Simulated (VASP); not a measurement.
# Al3H2 (P321) in VASP: single point with PBE

Aim: the single point of Al3H2 with PBE.

Everything below comes from runs of VASP 6.6.1. Logs are shortened: lines on timing, memory, paths and dates and some standing lists are left out, and cuts for length are marked.

### 1 The cell of the first run

It takes space group P321 (No. 150, trigonal). The conventional cell has a = 4.604 Å, b = 4.604 Å, c = 4.879 Å, α = 90.00°, β = 90.00°, γ = 120.00°. Within 2.8 Å of Al (site symmetry 2) lie 2 H at 2.02 Å and 6 Al at 2.59 to 2.80 Å. Within 2.7 Å of H (site symmetry 3) lie 3 Al at 2.02 Å.

The cell was generated, and may not be a known phase.

### 2 Single point, PBE

The input, INCAR:

```
PREC = Accurate
ENCUT = 500
EDIFF = 1E-6
ISMEAR = 0
SIGMA = 0.2
LREAL = F
LASPH = T
NELM = 120
ALGO = Normal
ISIF = 2
LWAVE = F
LCHARG = T
GGA = PE
LELF = T
LVHAR = T
NBANDS = 14
GGA_COMPAT = F
```

The input, KPOINTS:

```
regular mesh
0
Gamma
  5 5 3
```

The input, POSCAR:

```
Al3H2
1.0
    4.6042131094      0.0000000038      0.0000000000
   -2.3021065580      3.9873655152      0.0000000000
    0.0000000000      0.0000000000      4.8785873900
Al H
3 2
Direct
    0.3508188155      0.3508188155      0.0000000000
    0.6491811845      0.0000000000      0.0000000000
    0.0000000000      0.6491811845      0.0000000000
    0.3333333333      0.6666666667      0.2767365931
    0.6666666667      0.3333333333      0.7232634069
```

Potentials or basis: VASP PAW PBE potentials, release 64 (Al, H).

The run is started by

```sh
> cat potpaw_PBE.64/Al/POTCAR potpaw_PBE.64/H/POTCAR > POTCAR
> mpirun -np 1 vasp_std > vasp.out
```

OUTCAR:

```text
PREC = Accurate
   ENCUT = 500
   EDIFF = 1E-6
   ISMEAR = 0
   LREAL = F
   LASPH = T
   NELM = 120
   ISIF = 2
   GGA = PE

 ion  position               nearest neighbor table
   1  0.351  0.351  0.000-   4 2.02   5 2.02   2 2.59   3 2.59   2 2.59   3 2.59   3 2.80   2 2.80

   2  0.649  0.000  0.000-   5 2.02   4 2.02   3 2.59   1 2.59   3 2.59   1 2.59   1 2.80   3 2.80

   3  0.000  0.649  0.000-   4 2.02   5 2.02   2 2.59   2 2.59   1 2.59   1 2.59   1 2.80   2 2.80

   4  0.333  0.667  0.277-   3 2.02   2 2.02   1 2.02
   5  0.667  0.333  0.723-   2 2.02   3 2.02   1 2.02

  LATTYP: Found a hexagonal cell.
 ALAT       =     4.6042131094
 C/A-ratio  =     1.0595920028

  Lattice vectors:

 A1 = (   4.6042131094,   0.0000000038,   0.0000000000)
 A2 = (  -2.3021065580,   3.9873655152,   0.0000000000)
 A3 = (   0.0000000000,   0.0000000000,   4.8785873900)

Analysis of symmetry for initial positions (statically):
=====================================================================
 Subroutine PRICEL returns:
 Original cell was already a primitive cell.

 Routine SETGRP: Setting up the symmetry group for a
 hexagonal supercell.

 Subroutine GETGRP returns: Found  6 space group operations
 (whereof  6 operations were pure point group operations)
 out of a pool of 24 trial point group operations.

The static configuration has the point symmetry D_3 .

Analysis of symmetry for dynamics (positions and initial velocities):
=====================================================================
 Subroutine PRICEL returns:
 Original cell was already a primitive cell.

 Routine SETGRP: Setting up the symmetry group for a
 hexagonal supercell.

 Subroutine GETGRP returns: Found  6 space group operations
 (whereof  6 operations were pure point group operations)
 out of a pool of 24 trial point group operations.

The dynamic configuration has the point symmetry D_3 .

 Subroutine INISYM returns: Found  6 space group operations
 (whereof  6 operations are pure point group operations),
 and found     1 'primitive' translations

----------------------------------------------------------------------------------------

                                     Primitive cell

  volume of cell :      89.5644

  direct lattice vectors                    reciprocal lattice vectors
     4.604213109  0.000000004  0.000000000     0.217192379  0.125396079  0.000000000
    -2.302106558  3.987365515  0.000000000    -0.000000000  0.250792157  0.000000000
     0.000000000  0.000000000  4.878587390     0.000000000  0.000000000  0.204977367

  length of vectors
     4.604213109  4.604213109  4.878587390     0.250792157  0.250792157  0.204977367

  position of ions in fractional coordinates (direct lattice)
     0.350818815  0.350818815  0.000000000
     0.649181185  0.000000000  0.000000000
     0.000000000  0.649181185  0.000000000
     0.333333333  0.666666667  0.276736593
     0.666666667  0.333333333  0.723263407

  ion indices of the primitive-cell ions
   primitive index   ion index
                 1           1
                 2           2
                 3           3
                 4           4
                 5           5

----------------------------------------------------------------------------------------

 KPOINTS: regular mesh

Automatic generation of k-mesh.
 Grid dimensions read from file:
 generate k-points for:    5    5    3

 Generating k-lattice:

  Cartesian coordinates                     Fractional coordinates (reciprocal lattice)
     0.043438476  0.025079216  0.000000000     0.200000000  0.000000000  0.000000000
    -0.000000000  0.050158431  0.000000000     0.000000000  0.200000000  0.000000000
     0.000000000  0.000000000  0.068325789     0.000000000  0.000000000  0.333333333

  Length of vectors
     0.050158431  0.050158431  0.068325789

  Shift w.r.t. Gamma in fractional coordinates (k-lattice)
     0.000000000  0.000000000  0.000000000

 Subroutine IBZKPT returns following result:
 ===========================================

 Found     12 irreducible k-points:

 Following reciprocal coordinates:
            Coordinates               Weight
  0.000000  0.000000  0.000000      1.000000
  0.200000  0.000000  0.000000      6.000000
  0.400000  0.000000  0.000000      6.000000
  0.200000  0.200000  0.000000      6.000000
  0.400000  0.200000  0.000000      6.000000
  0.000000  0.000000  0.333333      2.000000
  0.200000  0.000000  0.333333      6.000000
 -0.000000  0.200000  0.333333      6.000000
  0.400000  0.000000  0.333333      6.000000
 -0.000000  0.400000  0.333333      6.000000
  0.200000  0.200000  0.333333     12.000000
  0.400000  0.200000  0.333333     12.000000
   k-points           NKPTS =     12   k-points in BZ     NKDIM =     12   number of bands    NBANDS=     14
   number of dos      NEDOS =    301   number of ions     NIONS =      5
   total plane-waves  NPLWV =  46656
   dimension x,y,z NGX =    36 NGY =   36 NGZ =   36
   dimension x,y,z NGXF=    72 NGYF=   72 NGZF=   72
   ions per type =               3   2
   NGX,Y,Z   is equivalent  to a cutoff of  13.00, 13.00, 12.27 a.u.
   NGXF,Y,Z  is equivalent  to a cutoff of  26.00, 26.00, 24.54 a.u.
 SYSTEM =  unknown system
   PREC   = accura    normal or accurate (medium, high low for compatibility)
   ISTART =      0    job   : 0-new  1-cont  2-samecut
   ICHARG =      2    charge: 1-file 2-atom 10-const
   ISPIN  =      1    spin polarized calculation?
   LNONCOLLINEAR =      F non collinear calculations
   LSORBIT =      F    spin-orbit coupling
   LASPH  =      T    aspherical Exc in radial PAW
   ENCUT  =  500.0 eV  36.75 Ry    6.06 a.u.   8.39  8.39  8.89*2*pi/ulx,y,z
   NELM   =    120;   NELMIN=  2; NELMDL= -5     # of ELM steps
   EDIFF  = 0.1E-05   stopping-criterion for ELM
   LREAL  =      F    real-space projection
   EDIFFG = 0.1E-04   stopping-criterion for IOM
   NSW    =      0    number of steps for IOM
   IBRION =     -1    ionic relax: 0-MD 1-quasi-New 2-CG
   NFREE  =      0    steps in history (QN), initial steepest desc. (CG)
   ISIF   =      2    stress and relaxation
   ISYM   =      2    0-nonsym 1-usesym 2-fastsym
   POTIM  = 0.5000    time-step for ionic-motion
   TEBEG  =    0.0;   TEEND  =   0.0 temperature during run
   PSTRESS=    0.0 pullay stress
   NELECT =      11.0000    total number of electrons
   NUPDOWN=      -1.0000    fix difference up-down
   EMIN   =  10.00;   EMAX   =-10.00  energy-range for DOS
   EFERMI =   0.00;   METHOD = LEGACY
   ISMEAR =     0;   SIGMA  =   0.20  broadening in eV -4-tet -1-fermi 0-gaus
   EFERMI_NEDOS =   21; number of points for ismear=-14 and -15
   IALGO  =     38    algorithm
   IMIX   =      4    mixing-type and parameters
     AMIX     =   0.40;   BMIX     =  1.00
     AMIX_MAG =   1.60;   BMIX_MAG =  1.00
  volume/ion in A,a.u.               =      17.91       120.88
  Fermi-wavevector in a.u.,A,eV,Ry     =   0.813755  1.537775  9.009748  0.662198
  Thomas-Fermi vector in A             =   1.923538
   LORBIT       =      0    0 simple, 1 ext, 2 COOP (PROOUT), +10 PAW based schemes
   GGA     = PE    functional components
   LHFCALC =     F    Hartree Fock is set to
   AEXX    =    0.0000 exact exchange contribution
   IVDW    =     0    specifies the selected vdW correction
   LEPSILON=     F    determine dielectric tensor
   LRPA    =     F    only Hartree local field effects (RPA)
 non-spin polarized calculation
 Gauss-broadening in eV      SIGMA  =   0.20
  energy-cutoff  :      500.00
  volume of cell :       89.56
 maximum number of plane-waves:      2304
 NGX is ok and might be reduce to    36

 number of electron      11.0000000 magnetization

 Free energy of the ion-electron system (eV)
  ---------------------------------------------------
  ext. energy  EPLUGINS =         0.00000000
  ---------------------------------------------------
  free energy    TOTEN  =       -15.44654692 eV

  energy without entropy =      -15.43714326  energy(sigma->0) =      -15.44184509

 E-fermi :   2.9525     XC(G=0):  -7.8954

 val. band max:        2.8479250048   @ k =   0.2000   0.0000   0.3333
 cond. band min:       3.3169306891   @ k =   0.2000   0.2000   0.3333
 fundamental gap:      0.4690056843
 Fermi energy:         2.9525058681

 k-point     1 :       0.0000    0.0000    0.0000
  band No.  band energies     occupation
      1      -6.9989      2.00000
      2      -2.1527      2.00000
      3       1.0784      2.00000
      4       1.6091      2.00000
      5       2.0089      2.00000
      6       2.0089      2.00000
      7       3.5113      0.00008
      8       4.1107      0.00000
      9       4.1107      0.00000
     10       6.8807      0.00000
     11       8.5334      0.00000
     12       9.0179      0.00000
     13       9.0179      0.00000
     14      10.5311      0.00000

 k-point     2 :       0.2000    0.0000    0.0000
  band No.  band energies     occupation
      1      -6.6554      2.00000
      2      -2.5381      2.00000
      3      -0.3291      2.00000
      4       0.8830      2.00000
      5       1.5923      2.00000
      6       2.6868      1.93977
      7       4.0528      0.00000
      8       5.5291      0.00000
      9       5.9413      0.00000
     10       6.5673      0.00000
     11       7.2760      0.00000
     12       8.3192      0.00000
     13       9.3802      0.00000
     14      10.8163      0.00000
[... 139 lines left out ...]
      1      -5.8301      2.00000
      2      -3.2843      2.00000
      3      -1.5980      2.00000
      4      -0.1661      2.00000
      5       1.6961      2.00000
      6       3.3169      0.00997
      7       4.0255      0.00000
      8       4.6502      0.00000
      9       7.2799      0.00000
     10       8.4375      0.00000
     11       8.9439      0.00000
     12       9.2384      0.00000
     13       9.4693      0.00000
     14      10.5020      0.00000

 k-point    12 :       0.4000    0.2000    0.3333
  band No.  band energies     occupation
      1      -4.8495      2.00000
      2      -4.2644      2.00000
      3      -2.3191      2.00000
      4       0.3400      2.00000
      5       0.9084      2.00000
      6       3.4136      0.00111
      7       3.7554      0.00000
      8       6.3132      0.00000
      9       6.8229      0.00000
     10       7.8826      0.00000
     11       9.0219      0.00000
     12       9.8679      0.00000
     13      11.0927      0.00000
     14      11.7985      0.00000

------------------------ aborting loop because EDIFF is reached ----------------------------------------

  FORCE on cell =-STRESS in cart. coord.  units (eV):
  Direction    XX          YY          ZZ          XY          YZ          ZX
  --------------------------------------------------------------------------------------
  -------------------------------------------------------------------------------------
  Total        0.2664406      0.2664406      0.0092806     -0.0000000      0.0000000     -0.0000000
  in kB        4.7662342      4.7662342      0.1660163     -0.0000000      0.0000000     -0.0000000
  external PRESSURE =       3.2328282 kB  Pullay stress =       0.0000000 kB

 VOLUME and BASIS-vectors are now :
 -----------------------------------------------------------------------------
  energy-cutoff  :      500.00
  volume of cell :       89.56
      direct lattice vectors                 reciprocal lattice vectors
     4.604213109  0.000000004  0.000000000     0.217192379  0.125396079  0.000000000
    -2.302106558  3.987365515  0.000000000    -0.000000000  0.250792157  0.000000000
     0.000000000  0.000000000  4.878587390     0.000000000  0.000000000  0.204977367

 POSITION                                       TOTAL-FORCE (eV/Angst)
 -----------------------------------------------------------------------------------
      0.80762      1.39884      0.00000        -0.002863     -0.004960      0.000000
      2.98897      0.00000      0.00000         0.005727      0.000000      0.000000
     -1.49448      2.58852      0.00000        -0.002863      0.004960      0.000000
     -0.00000      2.65824      1.35008         0.000000     -0.000000      0.002528
      2.30211      1.32912      3.52850         0.000000     -0.000000     -0.002528
 -----------------------------------------------------------------------------------
    total drift:                                0.000000      0.000000      0.000000

  FREE ENERGIE OF THE ION-ELECTRON SYSTEM (eV)
  ---------------------------------------------------
  free  energy   TOTEN  =       -15.4465469183 eV

  energy  without entropy=      -15.4371432621  energy(sigma->0) =      -15.44184509
```

Wall time 24 s (1 thread of Intel Xeon (Emerald Rapids), shared host); peak memory 0.19 GiB.

Results:

| Quantity | Value |
| --- | --- |
| Free energy | -15.4465 eV |
| Pressure | 0.3 GPa |
| Largest force | 0.006 eV/Å |
| Band gap on the k mesh | zero (an odd number of electrons rules out a gap without spin polarisation) |

Forces on the atoms (eV/Å):
```
Al  -0.003 -0.005  0.000
Al   0.006  0.000  0.000
Al  -0.003  0.005  0.000
H    0.000  0.000  0.003
H    0.000  0.000 -0.003
```

Stress tensor (GPa, compression positive):
```
0.48 0.00 0.00
0.00 0.48 0.00
0.00 0.00 0.02
```

Caveat: the k points lie up to 0.43 Å⁻¹ apart, too coarse for converged energies and pressures of a metal.

The gap in the log of VASP goes by the Fermi energy; the results here count the filled bands.